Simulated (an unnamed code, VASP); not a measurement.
## HPbNO4: VASP beside the unnamed code

File INCAR:

```
ALGO = Normal
EDIFF = 1E-6
ENCUT = 520
GGA = PE
ISIF = 2
ISMEAR = 0
LASPH = T
LCHARG = T
LELF = T
LREAL = F
LVHAR = T
LWAVE = F
NBANDS = 57
NELM = 100
PREC = Accurate
SIGMA = 0.1
```

KPOINTS

```
k-points
0
Gamma
  4 2 2
```

POSCAR

```
HPbNO4
1.0
    0.0000000000     -4.2286500000      0.0000000000
   -6.8587741996      0.0000000000      0.0000000000
    3.3910097476      0.0000000000     -7.2745880918
H Pb N O
2 2 2 8
Direct
    0.2500000000      0.7745100000      0.4927000000
    0.7500000000      0.2254900000      0.5073000000
    0.7500000000      0.6977060000      0.7150620000
    0.2500000000      0.3022940000      0.2849380000
    0.2500000000      0.7851590000      0.1643310000
    0.7500000000      0.2148410000      0.8356690000
    0.2500000000      0.6692180000      0.5466150000
    0.2500000000      0.5909060000      0.1309870000
    0.2500000000      0.8449170000      0.0346330000
    0.2500000000      0.9291720000      0.3304490000
    0.7500000000      0.3307820000      0.4533850000
    0.7500000000      0.4090940000      0.8690130000
    0.7500000000      0.1550830000      0.9653670000
    0.7500000000      0.0708280000      0.6695510000
```

Input for the unnamed code:

```yaml
crystal:
  lattice:
    - [0.0, -4.22865, 0.0]
    - [-6.8587741996, 0.0, 0.0]
    - [3.3910097476, 0.0, -7.2745880918]
  atoms:
    - { symbol: H, position: [0.25, 0.77451, 0.4927] }
    - { symbol: H, position: [0.75, 0.22549, 0.5073] }
    - { symbol: Pb, position: [0.75, 0.697706, 0.715062] }
    - { symbol: Pb, position: [0.25, 0.302294, 0.284938] }
    - { symbol: "N", position: [0.25, 0.785159, 0.164331] }
    - { symbol: "N", position: [0.75, 0.214841, 0.835669] }
    - { symbol: O, position: [0.25, 0.669218, 0.546615] }
    - { symbol: O, position: [0.25, 0.590906, 0.130987] }
    - { symbol: O, position: [0.25, 0.844917, 0.034633] }
    - { symbol: O, position: [0.25, 0.929172, 0.330449] }
    - { symbol: O, position: [0.75, 0.330782, 0.453385] }
    - { symbol: O, position: [0.75, 0.409094, 0.869013] }
    - { symbol: O, position: [0.75, 0.155083, 0.965367] }
    - { symbol: O, position: [0.75, 0.070828, 0.669551] }
basis:
  ecutwfc: 420
kpoints:
  mp_grid: { grid: [4, 2, 2] }
hamiltonian:
  xc: pbe
scf:
  occupations: { method: gaussian, width: 0.1 }
  lower_state_search: "off"
output:
  forces: true
  stress: true
  eigenvalues: true
```

Alike in both runs: task single point; functional PBE; k mesh 4 × 2 × 2; occupations gaussian, width 0.1 eV; no spin polarisation.

|  | VASP | unnamed code |
| --- | --- | --- |
| version | VASP 6.6.1 | unnamed code |
| potentials or method | VASP PAW PBE potentials, release 64 (H, Pb_d, N, O) | scalar-relativistic, plane waves, PAW |
| plane-wave cutoff (eV) | 520 | 420 |
| valence electrons in the cell | 88 | 88 |

The unnamed code gave:

* gap on the k mesh at the Fermi level (eV): 3.08
* least direct gap on the mesh (eV): 3.29
* pressure (GPa): 0.0
* traceless stress, the component that is largest in VASP (GPa): 0.04
* rms of the force components (eV/Å): 0.003

Problem. Estimate VASP's values.

Solution. gap on the k mesh at the Fermi level (eV): 3.06; least direct gap on the mesh (eV): 3.26; pressure (GPa): 0.6; traceless stress, the component that is largest in VASP (GPa): -0.74; rms of the force components (eV/Å): 0.150.

Atom by atom the forces differ by 0.151 eV/Å (rms over components). One of these differences is far larger than is usual between the two programs; its cause wasn't traced.

The k mesh is coarse, so the values compare programs but aren't converged. Neither program's run includes spin-orbit coupling. Noted on VASP's run: the standard files for N, O and F lose accuracy on very short bonds.

How long it took:

|  | VASP | unnamed code |
| --- | --- | --- |
| wall time | not given | 4 s |
| run on | 1 core | 3 threads |
| processor | Intel Xeon 8259CL | Intel Xeon Platinum 8375C (Ice Lake) |
| launch command | `mpirun -np 1 vasp_std > vasp.out` | `dft run input.yaml --threads 3 --pin off --max-ram 10752MiB --backend cpu --events-out ev --progress --plain --runs-dir out` |

Each time is that of a single run on a shared host, so it is rough. A time includes anything else that the run computed. The unnamed code was a development build. These times show the scale of the cost.
